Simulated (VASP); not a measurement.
# BaTiO3 (Pm-3m) in VASP: notebook

BaTiO3 is run at these levels: LDA; tasks: single point, relaxation of cell and atoms.

Program: VASP 6.6.1. These are calculated values, not measurements. Logs are shortened: lines on timing, memory, paths and dates and some standing lists are left out, and cuts for length are marked.

### 1 The cell of the first run

The structure is cubic, space group Pm-3m (No. 221). Conventional cell: a = 3.990 Å, b = 3.990 Å, c = 3.990 Å, α = 90.00°, β = 90.00°, γ = 90.00°. Within 3.7 Å of Ba (site symmetry m-3m) lie 12 O at 2.82 Å and 8 Ti at 3.46 Å. Within 2.6 Å of Ti (site symmetry m-3m) lie 6 O at 2.00 Å. Within 2.6 Å of O (site symmetry 4/mmm) lie 2 Ti at 2.00 Å.

### 2 Single point, LDA

File INCAR:

```
  ALGO = Normal
  EDIFF = 1E-6
  ENCUT = 600
  GGA_COMPAT = False
  ISIF = 2
  ISMEAR = 0
  LASPH = True
  LCHARG = False
  LREAL = False
  LWAVE = False
  NBANDS = 28
  NELM = 120
  PREC = Accurate
  SIGMA = 0.1
```

File KPOINTS:

```
k-points
0
Gamma
  4 4 4
```

File POSCAR:

```
BaTiO3
1.0
    3.9900000000      0.0000000000      0.0000000000
    0.0000000000      3.9900000000      0.0000000000
    0.0000000000      0.0000000000      3.9900000000
Ba Ti O
1 1 3
Direct
    0.0000000000      0.0000000000      0.0000000000
    0.5000000000      0.5000000000      0.5000000000
    0.5000000000      0.5000000000      0.0000000000
    0.0000000000      0.5000000000      0.5000000000
    0.5000000000      0.0000000000      0.5000000000
```

Potentials or basis: VASP PAW LDA potentials, release 64 (Ba_sv, Ti_sv, O).

Run with:

```sh
$ cat potpaw_LDA.64/Ba_sv/POTCAR potpaw_LDA.64/Ti_sv/POTCAR potpaw_LDA.64/O/POTCAR > POTCAR
$ mpirun -np 1 vasp_std > vasp.out
```

OUTCAR:

```text
EDIFF = 1E-6
   ENCUT = 600
   ISIF = 2
   ISMEAR = 0
   LASPH = True
   LREAL = False
   NELM = 120
   PREC = Accurate

 ion  position               nearest neighbor table
   1  0.000  0.000  0.000-   3 2.82   4 2.82   5 2.82   4 2.82   5 2.82   3 2.82   4 2.82   4 2.82
                             3 2.82   5 2.82   5 2.82   3 2.82   2 3.46   2 3.46   2 3.46   2 3.46
   2  0.500  0.500  0.500-   3 2.00   4 2.00   5 2.00   3 2.00   5 2.00   4 2.00   1 3.46   1 3.46
                             1 3.46   1 3.46   1 3.46   1 3.46   1 3.46   1 3.46
   3  0.500  0.500  0.000-   2 2.00   2 2.00   1 2.82   1 2.82   1 2.82   1 2.82
   4  0.000  0.500  0.500-   2 2.00   2 2.00   1 2.82   1 2.82   1 2.82   1 2.82
   5  0.500  0.000  0.500-   2 2.00   2 2.00   1 2.82   1 2.82   1 2.82   1 2.82

  LATTYP: Found a simple cubic cell.
 ALAT       =     3.9900000000

  Lattice vectors:

 A1 = (   3.9900000000,   0.0000000000,   0.0000000000)
 A2 = (   0.0000000000,   3.9900000000,   0.0000000000)
 A3 = (   0.0000000000,   0.0000000000,   3.9900000000)

Analysis of symmetry for initial positions (statically):
=====================================================================
 Subroutine PRICEL returns:
 Original cell was already a primitive cell.

 Routine SETGRP: Setting up the symmetry group for a
 simple cubic supercell.

 Subroutine GETGRP returns: Found 48 space group operations
 (whereof 48 operations were pure point group operations)
 out of a pool of 48 trial point group operations.

The static configuration has the point symmetry O_h .

Analysis of symmetry for dynamics (positions and initial velocities):
=====================================================================
 Subroutine PRICEL returns:
 Original cell was already a primitive cell.

 Routine SETGRP: Setting up the symmetry group for a
 simple cubic supercell.

 Subroutine GETGRP returns: Found 48 space group operations
 (whereof 48 operations were pure point group operations)
 out of a pool of 48 trial point group operations.

The dynamic configuration has the point symmetry O_h .

 Subroutine INISYM returns: Found 48 space group operations
 (whereof 48 operations are pure point group operations),
 and found     1 'primitive' translations

----------------------------------------------------------------------------------------

                                     Primitive cell

[... 81 lines left out ...]
   EDIFF  = 0.1E-05   stopping-criterion for ELM
   LREAL  =      F    real-space projection
   EDIFFG = 0.1E-04   stopping-criterion for IOM
   NSW    =      0    number of steps for IOM
   IBRION =     -1    ionic relax: 0-MD 1-quasi-New 2-CG
   NFREE  =      0    steps in history (QN), initial steepest desc. (CG)
   ISIF   =      2    stress and relaxation
   ISYM   =      2    0-nonsym 1-usesym 2-fastsym
   POTIM  = 0.5000    time-step for ionic-motion
   TEBEG  =    0.0;   TEEND  =   0.0 temperature during run
   PSTRESS=    0.0 pullay stress
   NELECT =      40.0000    total number of electrons
   NUPDOWN=      -1.0000    fix difference up-down
   EMIN   =  10.00;   EMAX   =-10.00  energy-range for DOS
   EFERMI =   0.00;   METHOD = LEGACY
   ISMEAR =     0;   SIGMA  =   0.10  broadening in eV -4-tet -1-fermi 0-gaus
   EFERMI_NEDOS =   21; number of points for ismear=-14 and -15
   IALGO  =     38    algorithm
   IMIX   =      4    mixing-type and parameters
     AMIX     =   0.40;   BMIX     =  1.00
     AMIX_MAG =   1.60;   BMIX_MAG =  1.00
  volume/ion in A,a.u.               =      12.70        85.73
  Fermi-wavevector in a.u.,A,eV,Ry     =   1.403208  2.651678 26.789757  1.968992
  Thomas-Fermi vector in A             =   2.525892
   LORBIT       =      0    0 simple, 1 ext, 2 COOP (PROOUT), +10 PAW based schemes
   GGA     = CA    functional components
   LHFCALC =     F    Hartree Fock is set to
   AEXX    =    0.0000 exact exchange contribution
   IVDW    =     0    specifies the selected vdW correction
   LEPSILON=     F    determine dielectric tensor
   LRPA    =     F    only Hartree local field effects (RPA)
 non-spin polarized calculation
 Gauss-broadening in eV      SIGMA  =   0.10
  energy-cutoff  :      600.00
  volume of cell :       63.52
 maximum number of plane-waves:      2176
 NGX is ok and might be reduce to    32
   NGX = 15   NGY = 15   NGZ = 15

 number of electron      39.9999990 magnetization

 Free energy of the ion-electron system (eV)
  ---------------------------------------------------
  ext. energy  EPLUGINS =         0.00000000
  ---------------------------------------------------
  free energy    TOTEN  =       -44.11618133 eV

  energy without entropy =      -44.11618133  energy(sigma->0) =      -44.11618133

 E-fermi :   4.0632     XC(G=0): -11.7855

 val. band max:        3.6001603807   @ k =   0.5000   0.5000   0.5000
 cond. band min:       5.2566138901   @ k =   0.0000   0.0000   0.0000
 fundamental gap:      1.6564535094
 Fermi energy:         4.0632211576

 k-point     1 :       0.0000    0.0000    0.0000
  band No.  band energies     occupation
      1     -52.2719      2.00000
      2     -28.8908      2.00000
      3     -28.8908      2.00000
      4     -28.8908      2.00000
      5     -21.0383      2.00000
      6     -13.0030      2.00000
[... 299 lines left out ...]
     27      11.3849      0.00000
     28      11.3849      0.00000

------------------------ aborting loop because EDIFF is reached ----------------------------------------

  FORCE on cell =-STRESS in cart. coord.  units (eV):
  Direction    XX          YY          ZZ          XY          YZ          ZX
  --------------------------------------------------------------------------------------
  -------------------------------------------------------------------------------------
  Total       -2.1581669     -2.1581669     -2.1581669     -0.0000000      0.0000000     -0.0000000
  in kB      -54.4348354    -54.4348354    -54.4348354     -0.0000000      0.0000000     -0.0000000
  external PRESSURE =     -54.4348354 kB  Pullay stress =       0.0000000 kB

 VOLUME and BASIS-vectors are now :
 -----------------------------------------------------------------------------
  energy-cutoff  :      600.00
  volume of cell :       63.52
      direct lattice vectors                 reciprocal lattice vectors
     3.990000000  0.000000000  0.000000000     0.250626566  0.000000000  0.000000000
     0.000000000  3.990000000  0.000000000     0.000000000  0.250626566  0.000000000
     0.000000000  0.000000000  3.990000000     0.000000000  0.000000000  0.250626566

 POSITION                                       TOTAL-FORCE (eV/Angst)
 -----------------------------------------------------------------------------------
      0.00000      0.00000      0.00000         0.000000      0.000000      0.000000
      1.99500      1.99500      1.99500         0.000000      0.000000      0.000000
      1.99500      1.99500      0.00000         0.000000      0.000000      0.000000
      0.00000      1.99500      1.99500         0.000000      0.000000      0.000000
      1.99500      0.00000      1.99500         0.000000      0.000000      0.000000
 -----------------------------------------------------------------------------------
    total drift:                                0.000000     -0.000000     -0.000000

  FREE ENERGIE OF THE ION-ELECTRON SYSTEM (eV)
  ---------------------------------------------------
  free  energy   TOTEN  =       -44.1161813274 eV

  energy  without entropy=      -44.1161813274  energy(sigma->0) =      -44.11618133
```

stdout:

```text
POSCAR found type information on POSCAR BaTiO
 POSCAR found :  3 types and       5 ions
 scaLAPACK will be used
 LDA part: xc-table for (Slater(with rela. corr.)+CA(PZ))
 , standard interpolation
 POSCAR, INCAR and KPOINTS ok, starting setup
 FFT: planning ... GRIDC
 FFT: planning ... GRID_SOFT
 FFT: planning ... GRID
 WAVECAR not read
 entering main loop
```

It used 12 s of CPU time on 1 thread of Intel(R) Xeon(R) Processor (Emerald Rapids), on a shared host.

Results:

* Free energy: -44.1162 eV
* Pressure: -5.4 GPa
* Band gap on the k mesh: 1.66 eV (least direct gap 1.79 eV)

Caveat: the cell stands under tension; spin-orbit coupling is left out, which moves the levels of the heavy elements. A k mesh can miss the band edges.

### 3 Relaxation of cell and atoms, LDA

File INCAR:

```
SYSTEM = BaTiO3
PREC = Accurate
ENCUT = 600
EDIFF = 1E-7
ISMEAR = 0
SIGMA = 0.02
LREAL = .FALSE.
LASPH = .TRUE.
NELM = 120
ALGO = Normal
ISIF = 3
LWAVE = .FALSE.
LCHARG = .FALSE.
IBRION = 2
NSW = 100
EDIFFG = -0.002
GGA_COMPAT = .FALSE.
NELMIN = 4
```

File KPOINTS:

```
regular mesh
0
G
  8 8 8
  0 0 0
```

POSCAR is that of step 2.

Potentials or basis: VASP PAW LDA potentials, release 64 (Ba_sv, Ti_sv, O).

Run with:

```sh
$ cat potpaw_LDA.64/Ba_sv/POTCAR potpaw_LDA.64/Ti_sv/POTCAR potpaw_LDA.64/O/POTCAR > POTCAR
$ mpirun -np 1 vasp_std > vasp.out
```

OUTCAR:

```text
SYSTEM = BaTiO3
   PREC = Accurate
   ENCUT = 600
   EDIFF = 1E-7
   ISMEAR = 0
   LREAL = .FALSE.
   LASPH = .TRUE.
   NELM = 120
   ISIF = 3
   IBRION = 2
   NSW = 100
   EDIFFG = -0.002
   NELMIN = 4

 ion  position               nearest neighbor table
   1  0.000  0.000  0.000-   3 2.82   4 2.82   5 2.82   4 2.82   5 2.82   3 2.82   4 2.82   4 2.82
                             3 2.82   5 2.82   5 2.82   3 2.82   2 3.46   2 3.46   2 3.46   2 3.46
   2  0.500  0.500  0.500-   3 2.00   4 2.00   5 2.00   3 2.00   5 2.00   4 2.00   1 3.46   1 3.46
                             1 3.46   1 3.46   1 3.46   1 3.46   1 3.46   1 3.46
   3  0.500  0.500  0.000-   2 2.00   2 2.00   1 2.82   1 2.82   1 2.82   1 2.82
   4  0.000  0.500  0.500-   2 2.00   2 2.00   1 2.82   1 2.82   1 2.82   1 2.82
   5  0.500  0.000  0.500-   2 2.00   2 2.00   1 2.82   1 2.82   1 2.82   1 2.82

  LATTYP: Found a simple cubic cell.
 ALAT       =     3.9900000000
[... 387 lines left out ...]
  ---------------------------------------------------
  ext. energy  EPLUGINS =         0.00000000
  ---------------------------------------------------
  free energy    TOTEN  =       -44.16736616 eV

  energy without entropy =      -44.16736616  energy(sigma->0) =      -44.16736616

 E-fermi :   3.9886     XC(G=0): -11.9419

 val. band max:        3.8391148706   @ k =   0.5000   0.5000   0.5000
 cond. band min:       5.5703151892   @ k =   0.0000   0.0000   0.0000
 fundamental gap:      1.7312003186
 Fermi energy:         3.9885836085

 k-point     1 :       0.0000    0.0000    0.0000
  band No.  band energies     occupation
      1     -51.8791      2.00000
      2     -28.5181      2.00000
      3     -28.5181      2.00000
      4     -28.5181      2.00000
      5     -20.7361      2.00000
      6     -12.8290      2.00000
[... 637 lines left out ...]
     23       7.8569      0.00000
     24       9.4313      0.00000

 [... further k-points ...]
[... 5 lines left out ...]
  --------------------------------------------------------------------------------------
  -------------------------------------------------------------------------------------
  Total       -0.0014851     -0.0014851     -0.0014851      0.0000000     -0.0000000      0.0000000
  in kB       -0.0386137     -0.0386137     -0.0386137      0.0000000     -0.0000000      0.0000000
  external PRESSURE =      -0.0386137 kB  Pullay stress =       0.0000000 kB
[... 20 lines left out ...]
  FREE ENERGIE OF THE ION-ELECTRON SYSTEM (eV)
  ---------------------------------------------------
  free  energy   TOTEN  =       -44.1673661553 eV

  energy  without entropy=      -44.1673661553  energy(sigma->0) =      -44.16736616

 reached required accuracy - stopping structural energy minimisation
```

CONTCAR:

```text
BaTiO3
   1.00000000000000
     3.9497888425694923    0.0000000000000000   -0.0000000000000000
     0.0000000000000000    3.9497888425694923   -0.0000000000000000
     0.0000000000000000    0.0000000000000000    3.9497888425694923
  Ba              Ti              O
     1     1     3
Direct
     0.0000000000000000    0.0000000000000000    0.0000000000000000
     0.5000000000000000    0.5000000000000000    0.5000000000000000
     0.5000000000000000    0.5000000000000000    0.0000000000000000
     0.0000000000000000    0.5000000000000000    0.5000000000000000
     0.5000000000000000    0.0000000000000000    0.5000000000000000

  0.00000000E+00  0.00000000E+00  0.00000000E+00
  0.00000000E+00  0.00000000E+00  0.00000000E+00
  0.00000000E+00  0.00000000E+00  0.00000000E+00
  0.00000000E+00  0.00000000E+00  0.00000000E+00
  0.00000000E+00  0.00000000E+00  0.00000000E+00
```

It took 2.7 min on 1 thread of Intel Xeon (Emerald Rapids), shared host; peak memory 0.21 GiB.

Results:

```
Free energy                           : -44.1674 eV
Relaxed volume                        : 12.32 Å³/atom
Relaxed cell                          : a = 3.950 Å, b = 3.950 Å, c = 3.950 Å, α = 90.00°, β = 90.00°, γ = 90.00°
Space group after relaxing (to 0.1 Å) : Pm-3m (No. 221)
Energy gained by relaxing             : 6.7 meV/atom
Ionic steps                           : 6
Pressure after relaxing               : 0.0 GPa
Band gap on the k mesh                : 1.73 eV (least direct gap 1.83 eV)
```

Step by step:
```csv
step,energy change (eV),largest force (eV/Å),pressure (GPa),volume (Å³)
1,0.0000,0.0000,-5.49,63.52
2,0.0089,0.0000,6.94,59.60
3,-0.0335,0.0000,-0.04,61.63
4,-0.0335,0.0000,0.07,61.60
5,-0.0335,0.0000,-0.07,61.64
6,-0.0335,0.0000,0.00,61.62
```

Final structure:
```cif
data_structure
_symmetry_space_group_name_H-M 'P 1'
_symmetry_Int_Tables_number 1
_cell_length_a 3.9498
_cell_length_b 3.9498
_cell_length_c 3.9498
_cell_angle_alpha 90.000
_cell_angle_beta 90.000
_cell_angle_gamma 90.000
_cell_volume 61.62
loop_
_atom_site_label
_atom_site_type_symbol
_atom_site_fract_x
_atom_site_fract_y
_atom_site_fract_z
_atom_site_occupancy
Ba1 Ba 0.00000 0.00000 0.00000 1
Ti1 Ti 0.50000 0.50000 0.50000 1
O1 O 0.50000 0.50000 0.00000 1
O2 O 0.00000 0.50000 0.50000 1
O3 O 0.50000 0.00000 0.50000 1
```

Caveat: spin-orbit coupling is left out, which moves the levels of the heavy elements. A k mesh can miss the band edges.
